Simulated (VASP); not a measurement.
Write the native input for VASP 6.6.1 that does the following.

```yaml
Task: single point
Functional: r2SCAN
Potentials_or_basis: VASP PAW PBE potentials, release 64 (Mn_sv, O)
Cutoff: 770 eV
k_mesh: 10 × 10 × 10
Occupations: fermi-dirac, width 0.05 eV
Spin: collinear spin, ferromagnetic start
Starting_moments: "[4.0, 0.0] μB"
Hubbard_terms: Mn d U = 5.0 eV
Dipole_correction: no
Further_INCAR_settings: ALGO = Normal; EDIFF = 1e-06; NBANDS = 22
```

Crystal: MnO.

```
Mn O
1.0
     0.00000    2.22391    2.22391
     2.22391    0.00000    2.22391
     2.22391    2.22391    0.00000
Mn O
1 1
Direct
  0.00000 0.00000 0.00000
  0.50000 0.50000 0.50000
```

These files were run (other wordings do the same):

POSCAR

```
MnO
1.0
    0.0000000000      2.2239077028      2.2239077028
    2.2239077028      0.0000000000      2.2239077028
    2.2239077028      2.2239077028      0.0000000000
Mn O
1 1
Direct
    0.0000000000      0.0000000000      0.0000000000
    0.5000000000      0.5000000000      0.5000000000
```

INCAR.step1

```
SYSTEM = MnO
PREC = Accurate
ENCUT = 770
ISMEAR = -1
SIGMA = 0.05
LREAL = .FALSE.
LASPH = .TRUE.
NELM = 200
ISPIN = 2
MAGMOM = 4 0
LMAXMIX = 4
LDAU = .TRUE.
LDAUTYPE = 2
LDAUL = 2 -1
LDAUU = 5 0
LDAUJ = 0 0
NBANDS = 22
GGA = PE
ALGO = Normal
EDIFF = 1E-5
LWAVE = .TRUE.
LCHARG = .FALSE.
GGA_COMPAT = .FALSE.
```

INCAR.step2

```
SYSTEM = MnO
PREC = Accurate
ENCUT = 770
EDIFF = 1E-6
ISMEAR = -1
SIGMA = 0.05
LREAL = .FALSE.
LASPH = .TRUE.
NELM = 200
ALGO = Normal
ISIF = 2
LWAVE = .FALSE.
LCHARG = .FALSE.
ISPIN = 2
MAGMOM = 4 0
LORBIT = 11
LMAXMIX = 4
LDAU = .TRUE.
LDAUTYPE = 2
LDAUL = 2 -1
LDAUU = 5 0
LDAUJ = 0 0
LDAUPRINT = 1
METAGGA = R2SCAN
LMIXTAU = .TRUE.
NBANDS = 22
ISTART = 1
GGA_COMPAT = .FALSE.
```

KPOINTS

```
regular mesh
0
G
  10 10 10
  0 0 0
```

Potentials or basis: VASP PAW PBE potentials, release 64 (Mn_sv, O).

Launch:

```bash
$ cat potpaw_PBE.64/Mn_sv/POTCAR potpaw_PBE.64/O/POTCAR > POTCAR
$ cp INCAR.step1 INCAR
$ mpirun -np 1 vasp_std > vasp.out
$ cp INCAR.step2 INCAR
$ mpirun -np 1 vasp_std > vasp.out
```

It gave:

```yaml
Pressure: 2.2 GPa
Band_gap_on_the_k_mesh: 1.08 eV (least direct gap 3.25 eV)
Net_moment: 5.00 μB per cell
Site_moments: Mn +4.61; O +0.15 μB
Valence_electrons_inside_the_program's_atomic_spheres: Mn 12.93; O 5.05
```

Caveat: the PAW data sets were made with another functional, which shifts forces and pressure a little; a cell with one magnetic atom can't hold antiferromagnetic order, which such compounds often take.

It took 2.2 min on 1 thread of Intel(R) Xeon(R) 6975P-C (Granite Rapids) (shared host), peak memory 0.22 GiB.
